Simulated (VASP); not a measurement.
Write the native input for VASP 6.6.1 that does the following.

```
Task                   : single point
Functional             : PBE
Potentials or basis    : VASP PAW PBE potentials, release 64 (Sr_sv, Cd, Ag, C, N)
Cutoff                 : 520 eV
k mesh                 : 4 × 4 × 4
Occupations            : gaussian, width 0.1 eV
Spin                   : collinear spin
Starting moments       : [0.0, 0.0, 0.0, 1.0, 0.0, 0.0, 0.0, 0.0, 0.0, 0.0, 0.0, 0.0, 0.0, 0.0, 0.0, 0.0] μB
Dipole correction      : no
Further INCAR settings : LREAL = Auto; ALGO = Normal; EDIFF = 1e-06; NBANDS = 66
```

The structure of Sr2CdAgC6N6 lies in POSCAR:

```
Sr2CdAgC6N6
1.0
    0.0000000000      5.2910000000      5.2910000000
    5.2910000000      0.0000000000      5.2910000000
    5.2910000000      5.2910000000      0.0000000000
Sr Cd Ag C N
2 1 1 6 6
Direct
    0.2500000000      0.2500000000      0.2500000000
    0.7500000000      0.7500000000      0.7500000000
    0.0000000000      0.0000000000      0.0000000000
    0.5000000000      0.5000000000      0.5000000000
    0.8109053100      0.1890946900      0.1890946900
    0.1890946900      0.8109053100      0.1890946900
    0.1890946900      0.1890946900      0.8109053100
    0.1890946900      0.8109053100      0.8109053100
    0.8109053100      0.1890946900      0.8109053100
    0.8109053100      0.8109053100      0.1890946900
    0.7003402000      0.2996598000      0.2996598000
    0.2996598000      0.7003402000      0.2996598000
    0.2996598000      0.2996598000      0.7003402000
    0.2996598000      0.7003402000      0.7003402000
    0.7003402000      0.2996598000      0.7003402000
    0.7003402000      0.7003402000      0.2996598000
```

One way to write it, as run:

INCAR

```
SYSTEM = Sr2CdAgC6N6
ALGO = Normal ; EDIFF = 1E-6
ENCUT = 520 ; GGA = PE
ISIF = 2 ; ISMEAR = 0
ISPIN = 2 ; LASPH = .True.
LCHARG = .False. ; LMAXMIX = 4
LORBIT = 11 ; LREAL = Auto
LWAVE = .False. ; MAGMOM = 0 0 0 1 0 0 0 0 0 0 0 0 0 0 0 0
NBANDS = 66 ; NELM = 150
PREC = Accurate ; SIGMA = 0.1
```

KPOINTS

```
k-points
0
Gamma
  4 4 4
  0 0 0
```

Potentials or basis: VASP PAW PBE potentials, release 64 (Sr_sv, Cd, Ag, C, N).

Run with:

```bash
$ cat potpaw_PBE.64/Sr_sv/POTCAR potpaw_PBE.64/Cd/POTCAR potpaw_PBE.64/Ag/POTCAR potpaw_PBE.64/C/POTCAR potpaw_PBE.64/N/POTCAR > POTCAR
$ mpirun -np 1 vasp_std > vasp.out
```

It gave:

```
Pressure                                              : 19.7 GPa
Largest force                                         : 4.403 eV/Å
Net moment                                            : 0.00 μB per cell
Valence electrons inside the program's atomic spheres : Sr 7.79; Cd 11.13; Ag 10.16; C 2.65; N 3.88
```

Caveat: the cell stands under pressure; forces of over 1 eV/Å act on the atoms, so gaps and moduli don't describe the material at rest.

It took 7.9 min on 1 thread of Intel(R) Xeon(R) Platinum 8488C (Sapphire Rapids) (shared host), peak memory 0.69 GiB.
